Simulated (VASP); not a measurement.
# GaCo (Amm2) in VASP: single point with PBEsol

Aim: the single point of GaCo with PBEsol.

All numbers are computed with VASP 6.6.1; they aren't measurements. Logs are shortened: lines on timing, memory, paths and dates and some standing lists are left out, and cuts for length are marked.

## (1) The cell of the first run

The structure is orthorhombic, space group Amm2 (No. 38). Conventional cell: a = 2.883 Å, b = 4.077 Å, c = 4.077 Å, α = 90.00°, β = 90.00°, γ = 90.00°. Ga (site symmetry mm2) has 8 Co at 2.34 to 2.66 Å and 6 Ga at 2.88 Å within 3.1 Å. Co (site symmetry mm2) has 8 Ga at 2.34 to 2.66 Å and 6 Co at 2.88 Å within 3.1 Å.

## (2) Single point, PBEsol (atom 2 (Co) moved by (-0.200, +0.000) A along [1 1 0] and z)

The input, INCAR:

```
ALGO = Fast ; EDIFF = 1E-6
ENCUT = 520 ; GGA = PS
ISIF = 2 ; ISMEAR = 0
LASPH = True ; LCHARG = False
LREAL = False ; LWAVE = False
NBANDS = 18 ; NELM = 100
PREC = Accurate ; SIGMA = 0.15
```

The input, KPOINTS:

```
k-points
0
Gamma
  16 16 16
```

The input, POSCAR:

```
GaCo
1.0
    2.8831000000      0.0000000000      0.0000000000
    0.0000000000      2.8831000000      0.0000000000
    0.0000000000      0.0000000000      2.8831000000
Ga Co
1 1
Direct
    0.5000000000      0.5000000000      0.5000000000
   -0.0490518387     -0.0490518387      0.0000000000
```

Potentials or basis: VASP PAW PBE potentials, release 64 (Ga_d, Co).

On the command line:

```sh
cat potpaw_PBE.64/Ga_d/POTCAR potpaw_PBE.64/Co/POTCAR > POTCAR
mpirun -np 1 vasp_std > vasp.out
```

OUTCAR:

```text
EDIFF = 1E-6
   ENCUT = 520
   GGA = PS
   ISIF = 2
   ISMEAR = 0
   LASPH = True
   LREAL = False
   NELM = 100
   PREC = Accurate

 ion  position               nearest neighbor table
   1  0.500  0.500  0.500-   2 2.34   2 2.34   2 2.50   2 2.50   2 2.50   2 2.50   2 2.66   2 2.66

   2  0.951  0.951  0.000-   1 2.34   1 2.34   1 2.50   1 2.50   1 2.50   1 2.50   1 2.66   1 2.66

  LATTYP: Found a simple cubic cell.
 ALAT       =     2.8831000000

  Lattice vectors:

 A1 = (   2.8831000000,   0.0000000000,   0.0000000000)
 A2 = (   0.0000000000,   2.8831000000,   0.0000000000)
 A3 = (   0.0000000000,   0.0000000000,   2.8831000000)

Analysis of symmetry for initial positions (statically):
=====================================================================
 Subroutine PRICEL returns:
 Original cell was already a primitive cell.

 Routine SETGRP: Setting up the symmetry group for a
 simple cubic supercell.

 Subroutine GETGRP returns: Found  4 space group operations
 (whereof  4 operations were pure point group operations)
 out of a pool of 48 trial point group operations.

The static configuration has the point symmetry C_2v.

Analysis of symmetry for dynamics (positions and initial velocities):
=====================================================================
 Subroutine PRICEL returns:
 Original cell was already a primitive cell.

 Routine SETGRP: Setting up the symmetry group for a
 simple cubic supercell.

 Subroutine GETGRP returns: Found  4 space group operations
 (whereof  4 operations were pure point group operations)
 out of a pool of 48 trial point group operations.

The dynamic configuration has the point symmetry C_2v.

 Subroutine INISYM returns: Found  4 space group operations
 (whereof  4 operations are pure point group operations),
 and found     1 'primitive' translations

----------------------------------------------------------------------------------------

                                     Primitive cell

  volume of cell :      23.9651

  direct lattice vectors                    reciprocal lattice vectors
     2.883100000  0.000000000  0.000000000     0.346848878  0.000000000  0.000000000
     0.000000000  2.883100000  0.000000000     0.000000000  0.346848878  0.000000000
     0.000000000  0.000000000  2.883100000     0.000000000  0.000000000  0.346848878

  length of vectors
     2.883100000  2.883100000  2.883100000     0.346848878  0.346848878  0.346848878

  position of ions in fractional coordinates (direct lattice)
     0.500000000  0.500000000  0.500000000
     0.950948161  0.950948161  0.000000000

  ion indices of the primitive-cell ions
   primitive index   ion index
                 1           1
                 2           2

----------------------------------------------------------------------------------------

 KPOINTS: k-points

Automatic generation of k-mesh.
 Grid dimensions read from file:
 generate k-points for:   16   16   16

 Generating k-lattice:

  Cartesian coordinates                     Fractional coordinates (reciprocal lattice)
     0.021678055  0.000000000  0.000000000     0.062500000  0.000000000  0.000000000
     0.000000000  0.021678055  0.000000000     0.000000000  0.062500000  0.000000000
     0.000000000  0.000000000  0.021678055     0.000000000  0.000000000  0.062500000

  Length of vectors
     0.021678055  0.021678055  0.021678055

  Shift w.r.t. Gamma in fractional coordinates (k-lattice)
     0.000000000  0.000000000  0.000000000

 Subroutine IBZKPT returns following result:
 ===========================================

 Found    657 irreducible k-points:

 Following reciprocal coordinates:
            Coordinates               Weight
  0.000000  0.000000  0.000000      1.000000
  0.062500  0.000000  0.000000      4.000000
  0.000000  0.000000  0.062500      2.000000
  0.125000  0.000000  0.000000      4.000000
  0.000000  0.000000  0.125000      2.000000
  0.187500  0.000000  0.000000      4.000000
[... 16 lines left out ...]
  0.062500  0.000000  0.125000      8.000000
 -0.062500  0.125000  0.000000      4.000000
 [... further k-points ...]
   k-points           NKPTS =    657   k-points in BZ     NKDIM =    657   number of bands    NBANDS=     18
   number of dos      NEDOS =    301   number of ions     NIONS =      2
   total plane-waves  NPLWV =  13824
   dimension x,y,z NGX =    24 NGY =   24 NGZ =   24
   dimension x,y,z NGXF=    48 NGYF=   48 NGZF=   48
   ions per type =               1   1
   NGX,Y,Z   is equivalent  to a cutoff of  13.84, 13.84, 13.84 a.u.
   NGXF,Y,Z  is equivalent  to a cutoff of  27.68, 27.68, 27.68 a.u.
 SYSTEM =  unknown system
   PREC   = accura    normal or accurate (medium, high low for compatibility)
   ISTART =      0    job   : 0-new  1-cont  2-samecut
   ICHARG =      2    charge: 1-file 2-atom 10-const
   ISPIN  =      1    spin polarized calculation?
   LNONCOLLINEAR =      F non collinear calculations
   LSORBIT =      F    spin-orbit coupling
   LASPH  =      T    aspherical Exc in radial PAW
   ENCUT  =  520.0 eV  38.22 Ry    6.18 a.u.   5.36  5.36  5.36*2*pi/ulx,y,z
   NELM   =    100;   NELMIN=  2; NELMDL= -5     # of ELM steps
   EDIFF  = 0.1E-05   stopping-criterion for ELM
   LREAL  =      F    real-space projection
   EDIFFG = 0.1E-04   stopping-criterion for IOM
   NSW    =      0    number of steps for IOM
   IBRION =     -1    ionic relax: 0-MD 1-quasi-New 2-CG
   NFREE  =      0    steps in history (QN), initial steepest desc. (CG)
   ISIF   =      2    stress and relaxation
   ISYM   =      2    0-nonsym 1-usesym 2-fastsym
   POTIM  = 0.5000    time-step for ionic-motion
   TEBEG  =    0.0;   TEEND  =   0.0 temperature during run
   PSTRESS=    0.0 pullay stress
   NELECT =      22.0000    total number of electrons
   NUPDOWN=      -1.0000    fix difference up-down
   EMIN   =  10.00;   EMAX   =-10.00  energy-range for DOS
   EFERMI =   0.00;   METHOD = LEGACY
   ISMEAR =     0;   SIGMA  =   0.15  broadening in eV -4-tet -1-fermi 0-gaus
   EFERMI_NEDOS =   21; number of points for ismear=-14 and -15
   IALGO  =     68    algorithm
   IMIX   =      4    mixing-type and parameters
     AMIX     =   0.40;   BMIX     =  1.00
     AMIX_MAG =   1.60;   BMIX_MAG =  1.00
  volume/ion in A,a.u.               =      11.98        80.86
  Fermi-wavevector in a.u.,A,eV,Ry     =   1.591070  3.006687 34.443210  2.531504
  Thomas-Fermi vector in A             =   2.689667
   LORBIT       =      0    0 simple, 1 ext, 2 COOP (PROOUT), +10 PAW based schemes
   GGA     = PS    functional components
   LHFCALC =     F    Hartree Fock is set to
   AEXX    =    0.0000 exact exchange contribution
   IVDW    =     0    specifies the selected vdW correction
   LEPSILON=     F    determine dielectric tensor
   LRPA    =     F    only Hartree local field effects (RPA)
 non-spin polarized calculation
 RMM-DIIS sequential band-by-band and
 Gauss-broadening in eV      SIGMA  =   0.15
  energy-cutoff  :      520.00
  volume of cell :       23.97
 maximum number of plane-waves:       662
 NGX is ok and might be reduce to    24
   NGX = 11   NGY = 11   NGZ = 11

 number of electron      22.0000018 magnetization

 Free energy of the ion-electron system (eV)
  ---------------------------------------------------
  ext. energy  EPLUGINS =         0.00000000
  ---------------------------------------------------
  free energy    TOTEN  =       -11.63490868 eV

  energy without entropy =      -11.62042232  energy(sigma->0) =      -11.62766550

 E-fermi :   9.5099     XC(G=0): -13.3058

 val. band max:        9.5098303209   @ k =   0.0000   0.5000   0.3125
 cond. band min:       9.5126667972   @ k =  -0.4375   0.1250   0.4375
 fundamental gap:      0.0028364763
 Fermi energy:         9.5098710411

 k-point     1 :       0.0000    0.0000    0.0000
  band No.  band energies     occupation
      1      -5.5511      2.00000
      2      -5.5508      2.00000
      3      -5.2193      2.00000
      4      -5.2039      2.00000
      5      -5.1950      2.00000
      6      -2.5119      2.00000
[... 10 lines left out ...]
     17      21.7195      0.00000
     18      32.3871      0.00000

 k-point     2 :       0.0625    0.0000    0.0000
  band No.  band energies     occupation
      1      -5.5490      2.00000
      2      -5.5404      2.00000
      3      -5.2210      2.00000
      4      -5.2078      2.00000
      5      -5.1963      2.00000
      6      -2.4385      2.00000
[... 10 lines left out ...]
     17      22.0957      0.00000
     18      31.8791      0.00000

 k-point     3 :       0.0000    0.0000    0.0625
  band No.  band energies     occupation
      1      -5.5489      2.00000
      2      -5.5405      2.00000
      3      -5.2230      2.00000
      4      -5.2033      2.00000
      5      -5.1990      2.00000
      6      -2.4384      2.00000
[... 10 lines left out ...]
     17      22.1748      0.00000
     18      31.8236      0.00000

 k-point     4 :       0.1250    0.0000    0.0000
  band No.  band energies     occupation
      1      -5.5434      2.00000
      2      -5.5112      2.00000
      3      -5.2278      2.00000
      4      -5.2189      2.00000
      5      -5.1982      2.00000
      6      -2.2180      2.00000
[... 10 lines left out ...]
     17      23.5899      0.00000
     18      30.4598      0.00000

 k-point     5 :       0.0000    0.0000    0.1250
  band No.  band energies     occupation
      1      -5.5436      2.00000
      2      -5.5107      2.00000
      3      -5.2335      2.00000
      4      -5.2105      2.00000
      5      -5.2014      2.00000
      6      -2.2176      2.00000
[... 10 lines left out ...]
     17      23.7177      0.00000
     18      30.3635      0.00000

 k-point     6 :       0.1875    0.0000    0.0000
  band No.  band energies     occupation
      1      -5.5351      2.00000
      2      -5.4687      2.00000
      3      -5.2414      2.00000
      4      -5.2354      2.00000
      5      -5.1976      2.00000
      6      -1.8505      2.00000
[... 10 lines left out ...]
     17      25.7076      0.00000
     18      29.0087      0.00000

 k-point     7 :       0.0000    0.0000    0.1875
  band No.  band energies     occupation
      1      -5.5356      2.00000
      2      -5.4672      2.00000
      3      -5.2492      2.00000
      4      -5.2277      2.00000
      5      -5.1986      2.00000
      6      -1.8496      2.00000
[... 10 lines left out ...]
     17      25.8425      0.00000
     18      29.1021      0.00000

 k-point     8 :       0.2500    0.0000    0.0000
  band No.  band energies     occupation
      1      -5.5251      2.00000
      2      -5.4201      2.00000
      3      -5.2591      2.00000
      4      -5.2549      2.00000
      5      -5.1952      2.00000
      6      -1.3380      2.00000
[... 10 lines left out ...]
     17      27.3438      0.00000
     18      27.4003      0.00000
[... 229 lines left out ...]
     17      22.4015      0.00000
     18      30.6451      0.00000

 k-point    20 :      -0.0625    0.0625    0.0000
  band No.  band energies     occupation
      1      -5.5430      2.00000
      2      -5.5342      2.00000
      3      -5.2235      2.00000
      4      -5.2121      2.00000
      5      -5.1971      2.00000
      6      -2.3651      2.00000
[... 10 lines left out ...]
     17      22.3636      0.00000
     18      30.8340      0.00000

 k-point    21 :       0.1250    0.0625    0.0000
  band No.  band energies     occupation
      1      -5.5358      2.00000
      2      -5.5061      2.00000
      3      -5.2264      2.00000
      4      -5.2235      2.00000
      5      -5.2029      2.00000
      6      -2.1450      2.00000
[... 10 lines left out ...]
     17      23.6276      0.00000
     18      29.1873      0.00000

 k-point    22 :       0.0000    0.1250    0.0625
  band No.  band energies     occupation
      1      -5.5358      2.00000
      2      -5.5063      2.00000
      3      -5.2325      2.00000
      4      -5.2185      2.00000
      5      -5.2024      2.00000
      6      -2.1448      2.00000
[... 10 lines left out ...]
     17      23.6752      0.00000
     18      29.0436      0.00000

 k-point    23 :       0.0625    0.0000    0.1250
  band No.  band energies     occupation
      1      -5.5360      2.00000
      2      -5.5057      2.00000
      3      -5.2360      2.00000
      4      -5.2126      2.00000
      5      -5.2052      2.00000
      6      -2.1445      2.00000
[... 10 lines left out ...]
     17      23.7943      0.00000
     18      29.0382      0.00000

 k-point    24 :      -0.0625    0.1250    0.0000
  band No.  band energies     occupation
      1      -5.5360      2.00000
      2      -5.5065      2.00000
      3      -5.2303      2.00000
      4      -5.2241      2.00000
      5      -5.1994      2.00000
      6      -2.1449      2.00000
[... 10 lines left out ...]
     17      23.6974      0.00000
     18      28.9772      0.00000

 [... further k-points ...]
[... 5 lines left out ...]
  --------------------------------------------------------------------------------------
  -------------------------------------------------------------------------------------
  Total       -0.7850881     -0.7850881     -0.5637113      0.5187634      0.0000000      0.0000000
  in kB      -52.4867701    -52.4867701    -37.6867049     34.6817355      0.0000000      0.0000000
  external PRESSURE =     -47.5534151 kB  Pullay stress =       0.0000000 kB

 VOLUME and BASIS-vectors are now :
 -----------------------------------------------------------------------------
  energy-cutoff  :      520.00
  volume of cell :       23.97
      direct lattice vectors                 reciprocal lattice vectors
     2.883100000  0.000000000  0.000000000     0.346848878  0.000000000  0.000000000
     0.000000000  2.883100000  0.000000000     0.000000000  0.346848878  0.000000000
     0.000000000  0.000000000  2.883100000     0.000000000  0.000000000  0.346848878

 POSITION                                       TOTAL-FORCE (eV/Angst)
 -----------------------------------------------------------------------------------
      1.44155      1.44155      1.44155        -0.878244     -0.878244      0.000000
      2.74168      2.74168      0.00000         0.878244      0.878244      0.000000
 -----------------------------------------------------------------------------------
    total drift:                                0.000550      0.000550     -0.000004

  FREE ENERGIE OF THE ION-ELECTRON SYSTEM (eV)
  ---------------------------------------------------
  free  energy   TOTEN  =       -11.6349086787 eV

  energy  without entropy=      -11.6204223210  energy(sigma->0) =      -11.62766550
```

Wall time 5.4 min (1 thread of AMD EPYC 7R13 (Zen 3), shared host); peak memory 0.36 GiB.

What came out:

```yaml
Free_energy: -11.6349 eV
Pressure: -4.8 GPa
Largest_force: 1.242 eV/Å
Band_gap_on_the_k_mesh: zero (bands 11 and 12 overlap by 1.45 eV)
```

Forces in eV/Å, atoms in the order of the input:
```
Ga  -0.878 -0.878  0.000
Co   0.878  0.878  0.000
```

Stress tensor (GPa, compression positive):
```
-5.25  3.47  0.00
 3.47 -5.25  0.00
 0.00  0.00 -3.77
```

Caveat: the cell differs from its parent crystal (atom 2 (Co) moved by (-0.200, +0.000) A along [1 1 0] and z); the cell stands under tension; the PAW data sets were made with another functional, which shifts forces and pressure a little; the run has no spin polarisation. Spin polarisation is off, so any magnetic state and its effect on volume and gap are missing.
